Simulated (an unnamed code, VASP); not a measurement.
# NaHF2: VASP beside the unnamed code

INCAR

```
SYSTEM = NaHF2
PREC = Accurate ; ENCUT = 520
EDIFF = 1E-6 ; ISMEAR = -1
SIGMA = 0.03 ; LREAL = .False.
LASPH = .True. ; NELM = 80
ALGO = Normal ; ISIF = 2
LWAVE = .False. ; LCHARG = .False.
NBANDS = 19
```

File KPOINTS:

```
regular mesh
0
Gamma
  7 7 7
  0 0 0
```

POSCAR

```
NaHF2
1.0
    1.6972920983      0.9799320498      4.5708320076
   -1.6972920983      0.9799320498      4.5708320076
    0.0000000000     -1.9598640997      4.5708320076
Na H F
1 1 2
Direct
    0.0000000000      0.0000000000      0.0000000000
    0.5041459410      0.5041459410      0.5041459410
    0.5787728790      0.5787728790      0.5787728790
    0.4170811800      0.4170811800      0.4170811800
```

Input for the unnamed code:

```yaml
crystal:
  lattice:
    - [1.6972920983, 0.9799320498, 4.5708320076]
    - [-1.6972920983, 0.9799320498, 4.5708320076]
    - [0.0, -1.9598640997, 4.5708320076]
  atoms:
    - { symbol: Na, position: [0.0, 0.0, 0.0] }
    - { symbol: H, position: [0.504145941, 0.504145941, 0.504145941] }
    - { symbol: F, position: [0.578772879, 0.578772879, 0.578772879] }
    - { symbol: F, position: [0.41708118, 0.41708118, 0.41708118] }
kpoints:
  mp_grid: { grid: [7, 7, 7] }
scf:
  occupations: { method: fermi_dirac, width: 0.03 }
hamiltonian:
  xc: lda
  pseudopotentials: { kind: all_electron, lapw: { basis_error: 0.001 } }
output:
  forces: true
  stress: true
  eigenvalues: true
  populations: true
```

Change from the starting cell: shortest bond scaled by 0.9, LAPW.

Alike in both runs: task single point; functional LDA; k mesh 7 × 7 × 7; occupations fermi-dirac, width 0.03 eV; no spin polarisation.

```csv
,VASP,unnamed code
version,VASP 6.6.1,unnamed code
potentials or method,"VASP PAW LDA potentials, release 64 (Na_pv, H, F), cutoff 520 eV","all-electron LAPW, scalar-relativistic"
```

The unnamed code gave:

| Item | Value |
| --- | --- |
| gap on the k mesh at the Fermi level (eV) | 6.59 |
| pressure (GPa) | 1.2 |
| traceless stress, the component that is largest in VASP (GPa) | 6.06 |
| rms of the force components (eV/Å) | 0.792 |

Task: Estimate VASP's values.

Result: gap on the k mesh at the Fermi level (eV): 6.57; pressure (GPa): 1.2; traceless stress, the component that is largest in VASP (GPa): 6.66; rms of the force components (eV/Å): 0.846.

LDA's correlation is that of Perdew and Zunger in VASP and of Perdew and Wang (1992) in the unnamed code. Atom by atom the forces differ by 0.055 eV/Å (rms over components). The unnamed code ran all-electron here, and VASP with PAW potentials.

Run times:

- unnamed code: 23 s of wall time on 1 thread of an AMD EPYC 9R45 (Zen 5), started by `dft run input.yaml --threads 1 --pin off --max-ram 3072MiB --backend cpu --events-out ev --progress --plain --runs-dir out`.

Each time is that of a single run on a host shared with other jobs, which can slow it. A time includes anything else that the run computed. The unnamed code was a development build. These times show the scale of the cost.
